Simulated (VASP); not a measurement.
Runs of VASP 6.6.1 on HfB. The structure is that of space group P6_3/mmc (No. 194), or close to it. The cells are those of the table. 

```csv
task,cell,k mesh,gap on the mesh (eV),pressure (GPa),relaxed volume (Å³/atom)
relaxation of cell and atoms,"relaxed from a = 3.343, b = 3.343, c = 6.132 Å, angles 90.0, 90.0, 120.0°, 4 atoms",15 × 15 × 8,none,-0.1,14.85
single point,"a = 3.371, b = 3.371, c = 4.816 Å, angles 90.0, 90.0, 120.0°, 4 atoms",6 × 6 × 4,none,(a),-
relaxation of cell and atoms,"relaxed from a = 3.371, b = 3.371, c = 4.816 Å, angles 90.0, 90.0, 120.0°, 4 atoms",6 × 6 × 4,none,0.0,14.83
single point,"a = 3.343, b = 3.343, c = 6.132 Å, angles 90.0, 90.0, 120.0°, 4 atoms",6 × 6 × 4,none,0.0,-
single point,"a = 3.342, b = 3.342, c = 6.144 Å, angles 90.0, 90.0, 120.0°, 4 atoms",15 × 15 × 8,none,-0.2,-
```

Alike in all rows: level PBE; potentials or basis VASP PAW PBE potentials, release 64 (Hf_pv, B); no spin polarisation; cutoff (eV) 500; smearing gaussian 0.1 eV.

Q: Estimate the missing entries.

A: (a) 56.2.

Caveats: some runs use coarse meshes; spin-orbit coupling is left out, which moves the levels of the heavy elements; the volume moved by over 15 % at a fixed basis, so the end points are rough (some runs).

A k mesh can miss the band edges, and the runs leave out spin-orbit coupling on Hf.

A gap of «none» marks levels without a gap at the run's occupations.

Wall times with 4 atoms in the input: PBE single point (3 runs), 8.4 to 50 s each; PBE cell relaxation (2 runs), 60 s each. They ran on one MPI rank of Intel Xeon 6975P-C (Granite Rapids). Launch command: `mpirun -np 1 vasp_std > vasp.out`. The times give a sense of scale, and aren't a controlled comparison. The hosts were shared with other jobs.
